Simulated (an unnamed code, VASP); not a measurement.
**One calculation of La2S, two programs**

INCAR

```
PREC = Accurate
ENCUT = 500
EDIFF = 1E-7
ISMEAR = 0
SIGMA = 0.1
LREAL = F
LASPH = T
NELM = 200
ALGO = Normal
ISIF = 3
LWAVE = F
LCHARG = F
GGA = PE
IBRION = 2
NSW = 100
EDIFFG = -0.01
GGA_COMPAT = F
NELMIN = 4
LMAXMIX = 6
```

File KPOINTS:

```
Automatic mesh
0
Gamma
  14 14 14
```

The input POSCAR:

```
La2S
1.0
   -2.5339630200      2.5339630200      3.5583081700
    2.5339630200     -2.5339630200      3.5583081700
    2.5339630200      2.5339630200     -3.5583081700
La S
2 1
Direct
    0.7500000000      0.2500000000      0.5000000000
    0.2500000000      0.7500000000      0.5000000000
    0.5000000000      0.5000000000      0.0000000000
```

Input for the unnamed code:

```yaml
crystal:
  lattice:
    - [-2.53396302, 2.53396302, 3.55830817]
    - [2.53396302, -2.53396302, 3.55830817]
    - [2.53396302, 2.53396302, -3.55830817]
  atoms:
    - { symbol: La, position: [0.75, 0.25, 0.5] }
    - { symbol: La, position: [0.25, 0.75, 0.5] }
    - { symbol: S, position: [0.5, 0.5, 0.0] }
basis:
  ecutwfc: 420
kpoints:
  mp_grid: { grid: [14, 14, 14] }
hamiltonian:
  xc: pbe
scf:
  occupations: { method: gaussian, width: 0.1 }
output:
  forces: true
  stress: true
  eigenvalues: true
relax:
  adjacent_minimum: "off"
  f_tol: 0.01
  max_steps: 80
  cell: { stress_tol: 0.05 }
```

Change from the starting cell: species swapped into the Al2Cu type (I4/mmm, No. 139).

Alike in both runs: task relaxation of cell and atoms; functional PBE; k mesh 14 × 14 × 14; occupations gaussian, width 0.1 eV; no spin polarisation.

```csv
,VASP,unnamed code
version,VASP 6.6.1,unnamed code
potentials or method,"VASP PAW PBE potentials, release 64 (La, S)","scalar-relativistic, plane waves, PAW"
plane-wave cutoff (eV),500,420
valence electrons in the cell,28,28
```

|  | VASP | unnamed code | unnamed code less VASP |
| --- | --- | --- | --- |
| gap on the k mesh at the Fermi level, each at its own relaxed structure (eV) | none | none | - |
| relaxed volume (Å³/atom) | 28.39 | 28.44 | +0.045 |
| relaxed length of the cell vector where the two differ most in proportion (Å) | 4.938 | 4.939 | +0.0005 |

A gap of «none» marks a metal or a gap that the smearing closes.

Neither program's run includes spin-orbit coupling.

Cost of the runs:

- unnamed code: 150 s of wall time on 1 thread of an Arm Neoverse V1, started by `dft run input.yaml --threads 1 --pin off --max-ram 2560MiB --backend cpu --events-out ev --progress --plain --runs-dir out`.

Each time is that of a single run on a shared host, so it is rough. The unnamed code's time covers its whole relaxation, of 5 steps. The unnamed code was a development build. These times show the scale of the cost.
